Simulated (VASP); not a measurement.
# H10C2S in VASP: a series of runs

H10C2S is run at these levels: PBE; tasks: single point, relaxation of the atoms.

Everything below comes from runs of VASP 6.6.1. Logs are shortened: lines on timing, memory, paths and dates and some standing lists are left out, and cuts for length are marked.

## (1) The cell of the first run

The cell holds a disordered packing, 39 atoms: a = 8.233 Å, b = 8.233 Å, c = 8.233 Å, α = 90.00°, β = 90.00°, γ = 90.00°.

## (2) Single point, PBE

Contents of INCAR:

```
SYSTEM = H10C2S
PREC = Accurate
ENCUT = 520
EDIFF = 1E-6
ISMEAR = -1
SIGMA = 0.05
LREAL = Auto
LASPH = .True.
NELM = 100
ALGO = Normal
ISIF = 2
LWAVE = .False.
LCHARG = .False.
GGA = PE
NBANDS = 61
```

Contents of KPOINTS:

```
regular mesh
0
Gamma
  1 1 1
  0 0 0
```

Contents of POSCAR:

```
H10C2S
1.0
    8.2327460000      0.0000000000      0.0000000000
    0.0000000000      8.2327460000      0.0000000000
    0.0000000000      0.0000000000      8.2327460000
S H C
3 30 6
Direct
    0.2496662808      0.4169612308      0.5056883738
   -0.0881561785      0.0978031587      0.1599228004
    0.7563948705      0.2351325072      0.6432231990
    0.3548903840      0.3390802774      0.6058977760
    0.3650001026      0.4324397342      0.3896843765
    0.0508616045      0.1700509208      0.2133596918
   -0.0672362836      0.1569448914      0.0071206118
    0.8224194312      0.3635979302      0.5645893614
    0.7871774945      0.1366605756      0.5154440160
    0.3189803825      0.3235949889     -0.0426054144
    0.4759784069      0.1878762514     -0.1072046769
    0.4189575885      0.1955675527      0.1019887826
    0.5257655639      0.3620933296      0.0122397395
    0.0607179427      0.5237855508      0.0493092537
    0.1294015916      0.6173206746      0.2327653195
    0.0732711752      0.7406531690      0.0628695638
    0.2553343204      0.6216218323      0.0544607272
    0.7816369929      0.6792255983      0.2265915374
    0.7477507306      0.4646413061      0.2455356311
    0.5812604435      0.5991493817      0.2048837408
    0.6755652961      0.6011074591      0.4000886517
    0.6780751348      0.8267939553      0.8755734060
    0.5980458626      0.7123426161      0.7075044328
    0.7585242198      0.6305525759      0.8297319317
    0.7978051956      0.7984653020      0.6961133556
    0.1974703148      0.9837475401      0.8933107909
    0.1009862872      0.8583413193      0.7447395923
    0.3178076885      0.8666465374      0.7553685154
    0.2057724781      1.0386739687      0.6829705033
    0.4871960325      1.0026567670      0.4173915313
    0.3919806897      0.8070111002      0.4156235581
    0.4452859008      0.9036468561      0.2283402701
    0.2819968640      0.9819691542      0.3494287586
    0.4348174054      0.2674133663     -0.0089255499
    0.1298402646      0.6257590033      0.0996429261
    0.6967947480      0.5856796496      0.2693516738
    0.7078453828      0.7420065901      0.7770092619
    0.2055870766      0.9370807031      0.7689763702
    0.4017716134      0.9238375747      0.3526257092
```

Potentials or basis: VASP PAW PBE potentials, release 64 (S, H, C).

Launch:

```console
cat potpaw_PBE.64/S/POTCAR potpaw_PBE.64/H/POTCAR potpaw_PBE.64/C/POTCAR > POTCAR
mpirun -np 1 vasp_gam > vasp.out
```

OUTCAR:

```text
SYSTEM = H10C2S
   PREC = Accurate
   ENCUT = 520
   EDIFF = 1E-6
   ISMEAR = -1
   LREAL = Auto
   LASPH = .True.
   NELM = 100
   ISIF = 2
   GGA = PE

 ion  position               nearest neighbor table
   1  0.250  0.417  0.506-   5 1.35   4 1.36
   2  0.912  0.098  0.160-   7 1.36   6 1.36
   3  0.756  0.235  0.643-   9 1.35   8 1.35
   4  0.355  0.339  0.606-   1 1.36
   5  0.365  0.432  0.390-   1 1.35
   6  0.051  0.170  0.213-   2 1.36
   7  0.933  0.157  0.007-   2 1.36
   8  0.822  0.364  0.565-   3 1.35
   9  0.787  0.137  0.515-   3 1.35
[... 22 lines left out ...]
  32  0.445  0.904  0.228-  39 1.10
  33  0.282  0.982  0.349-  39 1.10
  34  0.435  0.267  0.991-  11 1.09  13 1.09  10 1.10  12 1.10
  35  0.130  0.626  0.100-  14 1.10  16 1.10  15 1.10  17 1.10
  36  0.697  0.586  0.269-  20 1.09  18 1.10  21 1.10  19 1.10
  37  0.708  0.742  0.777-  23 1.10  24 1.10  22 1.10  25 1.10
  38  0.206  0.937  0.769-  26 1.10  29 1.10  27 1.10  28 1.10
  39  0.402  0.924  0.353-  30 1.10  31 1.10  33 1.10  32 1.10

  LATTYP: Found a simple cubic cell.
 ALAT       =     8.2327460000

  Lattice vectors:

 A1 = (   8.2327460000,   0.0000000000,   0.0000000000)
 A2 = (   0.0000000000,   8.2327460000,   0.0000000000)
 A3 = (   0.0000000000,   0.0000000000,   8.2327460000)

Analysis of symmetry for initial positions (statically):
=====================================================================
 Subroutine PRICEL returns:
 Original cell was already a primitive cell.

 Routine SETGRP: Setting up the symmetry group for a
 simple cubic supercell.

 Subroutine GETGRP returns: Found  1 space group operations
 (whereof  1 operations were pure point group operations)
 out of a pool of 48 trial point group operations.

The static configuration has the point symmetry C_1 .

Analysis of symmetry for dynamics (positions and initial velocities):
=====================================================================
 Subroutine PRICEL returns:
 Original cell was already a primitive cell.

 Routine SETGRP: Setting up the symmetry group for a
 simple cubic supercell.

 Subroutine GETGRP returns: Found  1 space group operations
 (whereof  1 operations were pure point group operations)
 out of a pool of 48 trial point group operations.

The dynamic configuration has the point symmetry C_1 .

 Subroutine INISYM returns: Found  1 space group operations
 (whereof  1 operations are pure point group operations),
 and found     1 'primitive' translations

----------------------------------------------------------------------------------------

                                     Primitive cell

  volume of cell :     557.9999

  direct lattice vectors                    reciprocal lattice vectors
     8.232746000  0.000000000  0.000000000     0.121466155  0.000000000  0.000000000
     0.000000000  8.232746000  0.000000000     0.000000000  0.121466155  0.000000000
     0.000000000  0.000000000  8.232746000     0.000000000  0.000000000  0.121466155

  length of vectors
     8.232746000  8.232746000  8.232746000     0.121466155  0.121466155  0.121466155

  position of ions in fractional coordinates (direct lattice)
     0.249666281  0.416961231  0.505688374
     0.911843821  0.097803159  0.159922800
     0.756394871  0.235132507  0.643223199
     0.354890384  0.339080277  0.605897776
     0.365000103  0.432439734  0.389684376
     0.050861604  0.170050921  0.213359692
[... 31 lines left out ...]
     0.205587077  0.937080703  0.768976370
     0.401771613  0.923837575  0.352625709

  ion indices of the primitive-cell ions
   primitive index   ion index
                 1           1
                 2           2
                 3           3
                 4           4
                 5           5
                 6           6
[... 31 lines left out ...]
                38          38
                39          39

----------------------------------------------------------------------------------------

 KPOINTS: regular mesh

Automatic generation of k-mesh.
 Grid dimensions read from file:
 generate k-points for:    1    1    1

 Generating k-lattice:

  Cartesian coordinates                     Fractional coordinates (reciprocal lattice)
     0.121466155  0.000000000  0.000000000     1.000000000  0.000000000  0.000000000
     0.000000000  0.121466155  0.000000000     0.000000000  1.000000000  0.000000000
     0.000000000  0.000000000  0.121466155     0.000000000  0.000000000  1.000000000

  Length of vectors
     0.121466155  0.121466155  0.121466155

  Shift w.r.t. Gamma in fractional coordinates (k-lattice)
     0.000000000  0.000000000  0.000000000

 Subroutine IBZKPT returns following result:
 ===========================================

 Found      1 irreducible k-points:

 Following reciprocal coordinates:
            Coordinates               Weight
  0.000000  0.000000  0.000000      1.000000
   k-points           NKPTS =      1   k-points in BZ     NKDIM =      1   number of bands    NBANDS=     61
   number of dos      NEDOS =    301   number of ions     NIONS =     39
   total plane-waves  NPLWV = 262144
   dimension x,y,z NGX =    64 NGY =   64 NGZ =   64
   dimension x,y,z NGXF=   128 NGYF=  128 NGZF=  128
   ions per type =               3  30   6
   NGX,Y,Z   is equivalent  to a cutoff of  12.92, 12.92, 12.92 a.u.
   NGXF,Y,Z  is equivalent  to a cutoff of  25.85, 25.85, 25.85 a.u.
 SYSTEM =  H10C2S
   PREC   = accura    normal or accurate (medium, high low for compatibility)
   ISTART =      0    job   : 0-new  1-cont  2-samecut
   ICHARG =      2    charge: 1-file 2-atom 10-const
   ISPIN  =      1    spin polarized calculation?
   LNONCOLLINEAR =      F non collinear calculations
   LSORBIT =      F    spin-orbit coupling
   LASPH  =      T    aspherical Exc in radial PAW
   ENCUT  =  520.0 eV  38.22 Ry    6.18 a.u.  15.31 15.31 15.31*2*pi/ulx,y,z
   NELM   =    100;   NELMIN=  2; NELMDL= -5     # of ELM steps
   EDIFF  = 0.1E-05   stopping-criterion for ELM
   LREAL  =      T    real-space projection
   EDIFFG = 0.1E-04   stopping-criterion for IOM
   NSW    =      0    number of steps for IOM
   IBRION =     -1    ionic relax: 0-MD 1-quasi-New 2-CG
   NFREE  =      0    steps in history (QN), initial steepest desc. (CG)
   ISIF   =      2    stress and relaxation
   ISYM   =      2    0-nonsym 1-usesym 2-fastsym
   POTIM  = 0.5000    time-step for ionic-motion
   TEBEG  =    0.0;   TEEND  =   0.0 temperature during run
   PSTRESS=    0.0 pullay stress
   NELECT =      72.0000    total number of electrons
   NUPDOWN=      -1.0000    fix difference up-down
   EMIN   =  10.00;   EMAX   =-10.00  energy-range for DOS
   EFERMI =   0.00;   METHOD = LEGACY
   ISMEAR =    -1;   SIGMA  =   0.05  broadening in eV -4-tet -1-fermi 0-gaus
   EFERMI_NEDOS =   21; number of points for ismear=-14 and -15
   IALGO  =     38    algorithm
   IMIX   =      4    mixing-type and parameters
     AMIX     =   0.40;   BMIX     =  1.00
     AMIX_MAG =   1.60;   BMIX_MAG =  1.00
  volume/ion in A,a.u.               =      14.31        96.55
  Fermi-wavevector in a.u.,A,eV,Ry     =   0.827258  1.563291  9.311225  0.684356
  Thomas-Fermi vector in A             =   1.939431
   LORBIT       =      0    0 simple, 1 ext, 2 COOP (PROOUT), +10 PAW based schemes
   GGA     = PE    functional components
   LHFCALC =     F    Hartree Fock is set to
   AEXX    =    0.0000 exact exchange contribution
   IVDW    =     0    specifies the selected vdW correction
   LEPSILON=     F    determine dielectric tensor
   LRPA    =     F    only Hartree local field effects (RPA)
 non-spin polarized calculation
  energy-cutoff  :      520.00
  volume of cell :      558.00
 maximum number of plane-waves:      7578
 NGX is ok and might be reduce to    64
   NGX = 31   NGY = 31   NGZ = 31

 number of electron      72.0000000 magnetization

 Free energy of the ion-electron system (eV)
  ---------------------------------------------------
  ext. energy  EPLUGINS =         0.00000000
  ---------------------------------------------------
  free energy    TOTEN  =      -178.10742606 eV

  energy without entropy =     -178.10742606  energy(sigma->0) =     -178.10742606

 E-fermi :  -2.4171     XC(G=0):  -5.7558

 val. band max:       -3.6591610442   @ k =   0.0000   0.0000   0.0000
 cond. band min:       0.7532484046   @ k =   0.0000   0.0000   0.0000
 fundamental gap:      4.4124094488
 Fermi energy:        -2.4171282703

 k-point     1 :       0.0000    0.0000    0.0000
  band No.  band energies     occupation
      1     -16.0033      2.00000
      2     -15.8654      2.00000
      3     -15.8451      2.00000
      4     -14.5744      2.00000
      5     -14.4825      2.00000
      6     -14.4103      2.00000
[... 40 lines left out ...]
     47       3.6289      0.00000
     48       3.8377      0.00000
 [bands above 48 left out]

------------------------ aborting loop because EDIFF is reached ----------------------------------------

  FORCE on cell =-STRESS in cart. coord.  units (eV):
  Direction    XX          YY          ZZ          XY          YZ          ZX
  --------------------------------------------------------------------------------------
  -------------------------------------------------------------------------------------
  Total       -0.3506823      0.0034522     -0.6283826     -0.3148728      0.1031914     -0.1834372
  in kB       -1.0069091      0.0099122     -1.8042661     -0.9040898      0.2962921     -0.5267007
  external PRESSURE =      -0.9337544 kB  Pullay stress =       0.0000000 kB

 VOLUME and BASIS-vectors are now :
 -----------------------------------------------------------------------------
  energy-cutoff  :      520.00
  volume of cell :      558.00
      direct lattice vectors                 reciprocal lattice vectors
     8.232746000  0.000000000  0.000000000     0.121466155  0.000000000  0.000000000
     0.000000000  8.232746000  0.000000000     0.000000000  0.121466155  0.000000000
     0.000000000  0.000000000  8.232746000     0.000000000  0.000000000  0.121466155

 POSITION                                       TOTAL-FORCE (eV/Angst)
 -----------------------------------------------------------------------------------
      2.05544      3.43274      4.16320         0.191075     -0.070088      0.018411
      7.50698      0.80519      1.31660         0.323982      0.225967     -0.128949
      6.22721      1.93579      5.29549         0.065527      0.045486     -0.113718
      2.92172      2.79156      4.98820        -0.107292      0.075739     -0.104163
      3.00495      3.56017      3.20817        -0.078441     -0.003084      0.078918
      0.41873      1.39999      1.75654        -0.261833     -0.123798     -0.086458
[... 31 lines left out ...]
      1.69255      7.71475      6.33079        -0.001612     -0.013060      0.004008
      3.30768      7.60572      2.90308        -0.011789     -0.030314     -0.032441
 -----------------------------------------------------------------------------------
    total drift:                                0.004190      0.000897     -0.002542

  FREE ENERGIE OF THE ION-ELECTRON SYSTEM (eV)
  ---------------------------------------------------
  free  energy   TOTEN  =      -178.1074260632 eV

  energy  without entropy=     -178.1074260631  energy(sigma->0) =     -178.10742606
```

It took 2.1 min on 1 thread of Intel Xeon 8259CL, shared host; peak memory 0.57 GiB.

What came out:

```
Free energy            : -178.1074 eV
Pressure               : -0.1 GPa
Largest force          : 0.416 eV/Å
Band gap on the k mesh : 4.41 eV
```

Forces in eV/Å, atoms in the order of the input:
```
S    0.191 -0.070  0.018
S    0.324  0.226 -0.129
S    0.066  0.045 -0.114
H   -0.107  0.076 -0.104
H   -0.078 -0.003  0.079
H   -0.262 -0.124 -0.086
H   -0.058 -0.091  0.230
H   -0.052 -0.093  0.066
H   -0.018  0.043  0.058
H   -0.008  0.009 -0.008
H    0.000 -0.011 -0.012
H    0.003 -0.002  0.013
H    0.012  0.013  0.001
H    0.008 -0.010 -0.022
H    0.008  0.027 -0.064
H    0.041 -0.064  0.035
H   -0.107  0.005  0.030
H   -0.039 -0.050  0.044
H   -0.038  0.077  0.021
H   -0.020 -0.011 -0.015
H    0.023 -0.009 -0.062
H   -0.015 -0.045 -0.065
H    0.024  0.029  0.056
H    0.008  0.046 -0.023
H   -0.057 -0.065  0.064
H   -0.010 -0.005 -0.007
H    0.028  0.014 -0.003
H   -0.030  0.025 -0.005
H   -0.006 -0.014 -0.005
H    0.007  0.010  0.006
H    0.006  0.027 -0.008
H   -0.019  0.007  0.035
H    0.030 -0.010 -0.011
C   -0.002 -0.018  0.011
C    0.051  0.046 -0.008
C    0.072 -0.013  0.033
C    0.037  0.026 -0.021
C   -0.002 -0.013  0.004
C   -0.012 -0.030 -0.032
```

Stress tensor (GPa, compression positive):
```
-0.10 -0.09 -0.05
-0.09  0.00  0.03
-0.05  0.03 -0.18
```

Levels at points of the mesh, in eV from the valence-band top:
```csv
k point,band 33,band 34,band 35,band 36,band 37,band 38,band 39,band 40
"(0.00, 0.00, 0.00)",-2.59,-0.17,-0.08,0.00,4.41,5.14,5.64,5.73
```

Caveat: the k points lie up to 0.76 Å⁻¹ apart.

(Continued in part 2 of 3.)
